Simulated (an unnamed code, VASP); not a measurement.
## One calculation of Ge2Sb2O, two programs

```
Ge Sb O
1.0
    -2.24486    2.24486    5.62348
     2.24486   -2.24486    5.62348
     2.24486    2.24486   -5.62348
Ge Sb O
2 2 1
Cartesian
  0.0000 2.2449 2.8117
  2.2449 0.0000 2.8117
  0.0000 2.2449 0.0000
  2.2449 0.0000 0.0000
  0.0000 0.0000 0.0000
```

Alike in both runs: functional PBE; k mesh 4 × 4 × 4; occupations gaussian, width 0.1 eV; no spin polarisation.

The unnamed code relaxed the structure, and its values are those at the end. VASP's run is a single point on that final structure, the one shown.

|  | VASP | unnamed code |
| --- | --- | --- |
| version | VASP 6.6.1 | unnamed code |
| potentials or method | VASP PAW PBE potentials, release 64 (Ge_d, Sb, O) | scalar-relativistic, plane waves, PAW |
| plane-wave cutoff (eV) | 520 | 420 |
| valence electrons in the cell | 44 | 64 |

```csv
,VASP,unnamed code,unnamed code less VASP
gap on the k mesh at the Fermi level (eV),none,none,-
pressure (GPa),-0.1,0.2,+0.31
```

A gap of «none» marks a metal or a gap that the smearing closes. With one functional, cell and mesh, what is left measures potentials, basis and numerics. VASP's potentials hold 44 valence electrons a cell and the unnamed code's 64, so a difference there can come from the potentials and not from the codes.

The k mesh is coarse, so the values compare programs but aren't converged. Neither program's run includes spin-orbit coupling.

Cost of the runs:

- unnamed code: 63 s of wall time on 1 thread of an Intel Xeon Platinum 8259CL (Skylake/Cascade Lake), started by `dft run input.yaml --threads 1 --pin off --max-ram 2560MiB --backend cpu --events-out ev --progress --plain --runs-dir out`.

Each run was timed once on a shared host, so it is rough. The unnamed code's time covers its whole relaxation, of 16 steps. The unnamed code was a development build. These times show the scale of the cost.
